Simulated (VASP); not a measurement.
A run of VASP 6.6.1 is set up as follows.

File INCAR:

```
SYSTEM = C11O
PREC = Accurate ; ENCUT = 520
EDIFF = 1E-6 ; ISMEAR = 0
SIGMA = 0.05 ; LREAL = .False.
LASPH = .True. ; NELM = 60
ALGO = Normal ; ISIF = 2
LWAVE = .False. ; LCHARG = .False.
LDIPOL = .True. ; IDIPOL = 3
DIPOL = 0.5 0.5 0.322 ; GGA = PE
IVDW = 12 ; NBANDS = 37
```

File KPOINTS:

```
Automatic mesh
0
Gamma
  8 7 1
  0 0 0
```

The input POSCAR:

```
C11O
1.0
    3.6473242347      0.0000000000      0.0000000000
   -1.6658829406      3.9310150970      0.0000000000
    0.0000000000      0.0000000000     23.1809581692
C O
11 1
Direct
    0.5001799340      0.3333933113      0.1725554212
    0.4998200660      0.6666066887      0.1725554212
    0.5001799340      0.8333933113      0.2257231425
    0.4998200660      0.1666066887      0.2257231425
    0.5000212331      0.3353169669      0.2788716798
    0.4999787669      0.6646830331      0.2788716798
    0.5001286273      0.8366480408      0.3322552327
    0.4998713727      0.1633519592      0.3322552327
    0.4997623703      0.3544335274      0.3809574266
    0.5002376297      0.6455664726      0.3809574266
    1.2497623703      0.8544335274      0.5686114471
    1.2497623703      0.8544335274      0.5190017635
```

Potentials or basis: VASP PAW PBE potentials, release 64 (C, O).

Launch:

```console
$ cat potpaw_PBE.64/C/POTCAR potpaw_PBE.64/O/POTCAR > POTCAR
$ mpirun -np 1 vasp_std > vasp.out
```

(1) What does it give for the band gap on the k mesh?

(2) Predict the dispersion energy per atom.

(3) What does it give for the largest force?

## Answers

(1) zero (bands 25 and 26 overlap by 0.73 eV).

(2) -0.106 eV.

(3) 6.777 eV/Å.

Run time: the PBE+D3(BJ) single point behind this (12 atoms in its input) took 11 min (wall time) on one MPI rank of virtual AMD Turin. The host was shared with other jobs.
